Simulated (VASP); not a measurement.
Runs of VASP 6.6.1 on Ru. The structure is that of space group P6_3/mmc (No. 194), or close to it. The cells are those of the table. 

| task | potentials or basis | cell | cutoff (eV) | gap on the mesh (eV) | pressure (GPa) |
| --- | --- | --- | --- | --- | --- |
| single point | VASP PAW LDA potentials, release 64 (Ru_sv) | a = 2.671, b = 2.671, c = 4.216 Å, angles 90.0, 90.0, 120.0°, 2 atoms | 560 | none | 2.5 |
| relaxation of cell and atoms | VASP PAW LDA potentials, release 64 (Ru_pv) | relaxed to 7 GPa from a = 2.676, b = 2.676, c = 4.223 Å, angles 90.0, 90.0, 120.0°, 2 atoms | 600 | none | 7.0 |
| single point | VASP PAW LDA potentials, release 64 (Ru_sv) | a = 2.676, b = 2.676, c = 4.223 Å, angles 90.0, 90.0, 120.0°, 2 atoms | 560 | none | 0.5 |
| single point | VASP PAW LDA potentials, release 64 (Ru_sv) | a = 2.652, b = 2.652, c = 4.190 Å, angles 90.0, 90.0, 120.0°, 2 atoms | 560 | none | (a) |

Alike in all rows: level LDA; no spin polarisation; k mesh 20 × 20 × 12; smearing fermi-dirac 0.1 eV.

**Question.** Fill in the values left out.

**Answer.** (a) 10.6.

Caveats: the cell is relaxed towards a set pressure, so the run minimises the enthalpy, not the energy (at least some runs); the cell stands under pressure (at least some runs).

A k mesh can miss the band edges, and the runs leave out spin-orbit coupling on Ru.

A gap of «none» marks levels without a gap at the run's occupations.

The runs don't all hold the same shells in valence.

Wall time of the runs with 2 atoms in the input: LDA single point (3 runs), 56 to 95 s each; LDA cell relaxation, 4.1 min. They ran on one MPI rank of various AMD EPYC and Intel Xeon processors. Launch command: `mpirun -np 1 vasp_std > vasp.out`. Each time covers all that its run computed. The hosts were shared, so the times are rough.
